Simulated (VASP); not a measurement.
A run of VASP 6.6.1 is set up as follows.

POSCAR

```
Fe
1.0
   -1.3465674186      1.3465674186      1.3465674186
    1.3465674186     -1.3465674186      1.3465674186
    1.3465674186      1.3465674186     -1.3465674186
Fe
1
Direct
    0.0000000000      0.0000000000      0.0000000000
```

Contents of INCAR.step1:

```
PREC = Accurate
ENCUT = 660
ISMEAR = -1
SIGMA = 0.1
LREAL = F
LASPH = T
NELM = 120
NBANDS = 10
GGA = PE
ALGO = Normal
EDIFF = 1E-5
LWAVE = T
LCHARG = F
GGA_COMPAT = F
```

File INCAR.step2:

```
PREC = Accurate
ENCUT = 660
EDIFF = 1E-6
ISMEAR = -1
SIGMA = 0.1
LREAL = F
LASPH = T
NELM = 120
ALGO = Normal
ISIF = 2
LWAVE = F
LCHARG = F
METAGGA = R2SCAN
LMIXTAU = T
NBANDS = 10
ISTART = 1
GGA_COMPAT = F
```

Contents of KPOINTS:

```
regular mesh
0
Gamma
  26 26 26
```

Potentials or basis: VASP PAW PBE potentials, release 64 (Fe).

Run with:

```console
$ cat potpaw_PBE.64/Fe/POTCAR > POTCAR
$ cp INCAR.step1 INCAR
$ mpirun -np 1 vasp_std > vasp.out
$ cp INCAR.step2 INCAR
$ mpirun -np 1 vasp_std > vasp.out
```

Task: Predict the band gap on the k mesh.

Result: Zero (band 4 reaches 8.54 eV, above the bottom of band 5 at 6.22 eV).

Task: What does it give for the pressure?

Result: 13.8 GPa.

Caveat: the PAW data sets were made with another functional, which shifts forces and pressure a little; the run has no spin polarisation. Spin polarisation is off, so any magnetic state and its effect on volume and gap are missing.

Timing: the r2SCAN single point behind this took 3.3 min of wall time on one MPI rank of Intel Xeon 6975P-C. The host was shared with other jobs, which can slow a run.
